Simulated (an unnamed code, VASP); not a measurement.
Cr: VASP beside the unnamed code

INCAR

```
SYSTEM = Cr
ALGO = Normal
EDIFF = 1E-6
ENCUT = 500
GGA = PE
GGA_COMPAT = .False.
ISIF = 2
ISMEAR = 0
ISPIN = 2
LASPH = .True.
LCHARG = .False.
LMAXMIX = 4
LORBIT = 11
LREAL = .False.
LWAVE = .False.
MAGMOM = 0.05
NBANDS = 16
NELM = 200
PREC = Accurate
SIGMA = 0.05
```

Contents of KPOINTS:

```
k-points
0
Gamma
  10 10 10
  0 0 0
```

The input POSCAR:

```
Cr
1.0
    0.0000000000      1.8096455072      1.8096455072
    1.8096455072      0.0000000000      1.8096455072
    1.8096455072      1.8096455072      0.0000000000
Cr
1
Direct
    0.0000000000      0.0000000000      0.0000000000
```

Input for the unnamed code:

```yaml
crystal:
  lattice:
    - [0.0, 1.8096455072, 1.8096455072]
    - [1.8096455072, 0.0, 1.8096455072]
    - [1.8096455072, 1.8096455072, 0.0]
  atoms:
    - { symbol: Cr, position: [0.0, 0.0, 0.0], spin: 0.05 }
basis:
  ecutwfc: 420
  ecutrho_ratio: 4
kpoints:
  mp_grid: { grid: [10, 10, 10] }
hamiltonian:
  xc: pbe
scf:
  occupations: { method: gaussian, width: 0.05 }
output:
  forces: true
  stress: true
  eigenvalues: true
  populations: true
magnetization:
  spin_polarized: true
```

Alike in both runs: task single point; functional PBE; k mesh 10 × 10 × 10; occupations gaussian, width 0.05 eV; collinear spin.

|  | VASP | unnamed code |
| --- | --- | --- |
| version | VASP 6.6.1 | unnamed code |
| potentials or method | VASP PAW PBE potentials, release 64 (Cr_pv) | scalar-relativistic, plane waves, PAW |
| plane-wave cutoff (eV) | 500 | 420 |
| valence electrons in the cell | 12 | 14 |

|  | VASP | unnamed code | unnamed code less VASP |
| --- | --- | --- | --- |
| gap on the k mesh at the Fermi level (eV) | none | none | - |
| pressure (GPa) | 0.0 | 0.7 | +0.64 |
| net moment per atom (μB) | 0.00 | 0.00 | 0.000 |

A gap of «none» marks a metal or a gap that the smearing closes. VASP's potentials hold 12 valence electrons a cell and the unnamed code's 14, so a difference there can come from the potentials and not from the codes. The unnamed code's warnings: seeded moment not kept.
